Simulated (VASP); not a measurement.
# ZnSe (P1) in VASP: single point with LDA

Aim: the single point of ZnSe with LDA.

All numbers are computed with VASP 6.6.1; they aren't measurements. Logs are shortened: lines on timing, memory, paths and dates and some standing lists are left out, and cuts for length are marked.

## 1. The cell of the first run

The typed cell holds 8 atoms: a = 8.015 Å, b = 8.015 Å, c = 4.008 Å, α = 60.00°, β = 60.00°, γ = 60.00°.

## 2. Single point, LDA

Contents of INCAR:

```
SYSTEM = ZnSe
PREC = Accurate
ENCUT = 400
EDIFF = 1E-6
ISMEAR = 0
SIGMA = 0.01
LREAL = .False.
LASPH = .True.
NELM = 120
ALGO = Normal
ISIF = 2
LWAVE = .False.
LCHARG = .False.
NBANDS = 46
GGA_COMPAT = .False.
```

Contents of KPOINTS:

```
regular mesh
0
Gamma
  2 2 2
  0 0 0
```

Contents of POSCAR:

```
ZnSe
1.0
    8.0151960000      0.0000000000      0.0000000000
    4.0075980000      6.9413633523      0.0000000000
    2.0037990000      1.1568938921      3.2721900647
Zn Se
4 4
Direct
   -0.0028755610      0.0008051058      0.0248695823
    0.0029025795      0.4967064143     -0.0045196030
    0.5197531705     -0.0055855387     -0.0405419604
    0.5034162324      0.5158887003     -0.0215412304
    0.1188358264      0.1162784248      0.2695711382
    0.1293838674      0.6120007171      0.2528517548
    0.6355730791      0.1364402053      0.2289863930
    0.6126953884      0.6106282946      0.2725022026
```

Potentials or basis: VASP PAW LDA potentials, release 64 (Zn, Se).

Launch:

```console
$ cat potpaw_LDA.64/Zn/POTCAR potpaw_LDA.64/Se/POTCAR > POTCAR
$ mpirun -np 1 vasp_std > vasp.out
```

OUTCAR:

```text
SYSTEM = ZnSe
   PREC = Accurate
   ENCUT = 400
   EDIFF = 1E-6
   ISMEAR = 0
   LREAL = .False.
   LASPH = .True.
   NELM = 120
   ISIF = 2

 ion  position               nearest neighbor table
   1  0.997  0.001  0.025-   5 2.35   7 2.37   5 2.47   6 2.55
   2  0.003  0.497  0.995-   6 2.43   6 2.43   5 2.49   8 2.56
   3  0.520  0.994  0.959-   7 2.39   8 2.52   7 2.57   5 2.63
   4  0.503  0.516  0.978-   8 2.31   8 2.32   6 2.46   7 2.48
   5  0.119  0.116  0.270-   1 2.35   1 2.47   2 2.49   3 2.63
   6  0.129  0.612  0.253-   2 2.43   2 2.43   4 2.46   1 2.55
   7  0.636  0.136  0.229-   1 2.37   3 2.39   4 2.48   3 2.57
   8  0.613  0.611  0.273-   4 2.31   4 2.32   3 2.52   2 2.56

  LATTYP: Found a base centered orthorhombic cell.
 ALAT       =     8.0151960000
 B/A-ratio  =     1.4142135624
 C/A-ratio  =     0.5000000000

  Lattice vectors:

 A1 = (  -2.0037990000,  -5.7844694602,   3.2721900647)
 A2 = (   6.0113970000,  -1.1568938921,  -3.2721900647)
 A3 = (   2.0037990000,   1.1568938921,   3.2721900647)

Analysis of symmetry for initial positions (statically):
=====================================================================
 Subroutine PRICEL returns:
 Original cell was already a primitive cell.

 Routine SETGRP: Setting up the symmetry group for a
 base centered orthorhombic supercell.

 Subroutine GETGRP returns: Found  1 space group operations
 (whereof  1 operations were pure point group operations)
 out of a pool of  8 trial point group operations.

The static configuration has the point symmetry C_1 .

Analysis of symmetry for dynamics (positions and initial velocities):
=====================================================================
 Subroutine PRICEL returns:
 Original cell was already a primitive cell.

 Routine SETGRP: Setting up the symmetry group for a
 base centered orthorhombic supercell.

 Subroutine GETGRP returns: Found  1 space group operations
 (whereof  1 operations were pure point group operations)
 out of a pool of  8 trial point group operations.

The dynamic configuration has the point symmetry C_1 .

 Subroutine INISYM returns: Found  1 space group operations
 (whereof  1 operations are pure point group operations),
 and found     1 'primitive' translations

----------------------------------------------------------------------------------------

                                     Primitive cell

[... 91 lines left out ...]
   ISIF   =      2    stress and relaxation
   ISYM   =      2    0-nonsym 1-usesym 2-fastsym
   POTIM  = 0.5000    time-step for ionic-motion
   TEBEG  =    0.0;   TEEND  =   0.0 temperature during run
   PSTRESS=    0.0 pullay stress
   NELECT =      72.0000    total number of electrons
   NUPDOWN=      -1.0000    fix difference up-down
   EMIN   =  10.00;   EMAX   =-10.00  energy-range for DOS
   EFERMI =   0.00;   METHOD = LEGACY
   ISMEAR =     0;   SIGMA  =   0.01  broadening in eV -4-tet -1-fermi 0-gaus
   EFERMI_NEDOS =   21; number of points for ismear=-14 and -15
   IALGO  =     38    algorithm
   IMIX   =      4    mixing-type and parameters
     AMIX     =   0.40;   BMIX     =  1.00
     AMIX_MAG =   1.60;   BMIX_MAG =  1.00
  volume/ion in A,a.u.               =      22.76       153.57
  Fermi-wavevector in a.u.,A,eV,Ry     =   1.201674  2.270834 19.647077  1.444019
  Thomas-Fermi vector in A             =   2.337476
   LORBIT       =      0    0 simple, 1 ext, 2 COOP (PROOUT), +10 PAW based schemes
   GGA     = CA    functional components
   LHFCALC =     F    Hartree Fock is set to
   AEXX    =    0.0000 exact exchange contribution
   IVDW    =     0    specifies the selected vdW correction
   LEPSILON=     F    determine dielectric tensor
   LRPA    =     F    only Hartree local field effects (RPA)
 non-spin polarized calculation
 Gauss-broadening in eV      SIGMA  =   0.01
  energy-cutoff  :      400.00
  volume of cell :      182.05
 maximum number of plane-waves:      3339
 NGX is ok and might be reduce to    54
   NGX = 27   NGY = 27   NGZ = 13

 number of electron      72.0000009 magnetization

 Free energy of the ion-electron system (eV)
  ---------------------------------------------------
  ext. energy  EPLUGINS =         0.00000000
  ---------------------------------------------------
  free energy    TOTEN  =       -27.74486481 eV

  energy without entropy =      -27.74486481  energy(sigma->0) =      -27.74486481

 E-fermi :   1.7302     XC(G=0):  -9.6773

 val. band max:        1.6794642155   @ k =   0.0000   0.0000   0.0000
 cond. band min:       2.5900183605   @ k =   0.0000   0.0000   0.0000
 fundamental gap:      0.9105541450
 Fermi energy:         1.7301975654

 k-point     1 :       0.0000    0.0000    0.0000
  band No.  band energies     occupation
      1     -11.7779      2.00000
      2     -11.0077      2.00000
      3     -10.8755      2.00000
      4     -10.5357      2.00000
      5      -5.4653      2.00000
      6      -5.3617      2.00000
[... 381 lines left out ...]
     45       8.0930      0.00000
     46       8.4081      0.00000

------------------------ aborting loop because EDIFF is reached ----------------------------------------

  FORCE on cell =-STRESS in cart. coord.  units (eV):
  Direction    XX          YY          ZZ          XY          YZ          ZX
  --------------------------------------------------------------------------------------
  -------------------------------------------------------------------------------------
  Total       -1.4406694     -4.2603372      1.1784650      1.3927424      2.0836299      3.1563365
  in kB      -12.6787805    -37.4935970     10.3712195     12.2569930     18.3372297     27.7777096
  external PRESSURE =     -13.2670527 kB  Pullay stress =       0.0000000 kB

 VOLUME and BASIS-vectors are now :
 -----------------------------------------------------------------------------
  energy-cutoff  :      400.00
  volume of cell :      182.05
      direct lattice vectors                 reciprocal lattice vectors
     8.015196000  0.000000000  0.000000000     0.124763013 -0.072031959 -0.050934287
     4.007598000  6.941363352  0.000000000     0.000000000  0.144063918 -0.050934287
     2.003799000  1.156893892  3.272190065     0.000000000  0.000000000  0.305605720

 POSITION                                       TOTAL-FORCE (eV/Angst)
 -----------------------------------------------------------------------------------
      8.04521      0.03436      0.08138        -0.139696     -0.643937     -0.227598
      4.00861      4.59948      3.25740        -0.313021     -0.311109      0.259175
     10.07370      8.01258      3.13953        -0.268193      0.234885      0.686446
      8.06309      4.71294      3.20170        -0.839722     -0.494173      0.618879
      1.95866      1.11900      0.88209         0.993811      0.163931     -0.213989
      3.99635      4.54064      0.82738         0.030434      0.546948     -0.112372
      6.09988      1.21199      0.74929        -0.695520     -0.247222     -0.064396
      7.90407      4.55385      0.89168         1.231907      0.750676     -0.946145
 -----------------------------------------------------------------------------------
    total drift:                                0.001333     -0.000662      0.001671

  FREE ENERGIE OF THE ION-ELECTRON SYSTEM (eV)
  ---------------------------------------------------
  free  energy   TOTEN  =       -27.7448648080 eV

  energy  without entropy=      -27.7448648080  energy(sigma->0) =      -27.74486481
```

stdout:

```text
POSCAR found type information on POSCAR ZnSe
 POSCAR found :  2 types and       8 ions
 scaLAPACK will be used
 LDA part: xc-table for (Slater(with rela. corr.)+CA(PZ))
 , standard interpolation
 POSCAR, INCAR and KPOINTS ok, starting setup
 FFT: planning ... GRIDC
 FFT: planning ... GRID_SOFT
 FFT: planning ... GRID
 WAVECAR not read
 entering main loop
```

It took 48 s on 1 thread of Intel Xeon 6975P-C (Granite Rapids), shared host; peak memory 0.22 GiB.

Results:

| Property | Result |
| --- | --- |
| Free energy | -27.7449 eV |
| Pressure | -1.3 GPa |
| Largest force | 1.725 eV/Å |
| Band gap on the k mesh | 0.91 eV |

Forces in eV/Å, atoms in the order of the input:
```
Zn  -0.140 -0.644 -0.228
Zn  -0.313 -0.311  0.259
Zn  -0.268  0.235  0.686
Zn  -0.840 -0.494  0.619
Se   0.994  0.164 -0.214
Se   0.030  0.547 -0.112
Se  -0.696 -0.247 -0.064
Se   1.232  0.751 -0.946
```

Caveat: the k points lie up to 0.78 Å⁻¹ apart; forces of over 1 eV/Å act on the atoms, so gaps and moduli don't describe the material at rest.
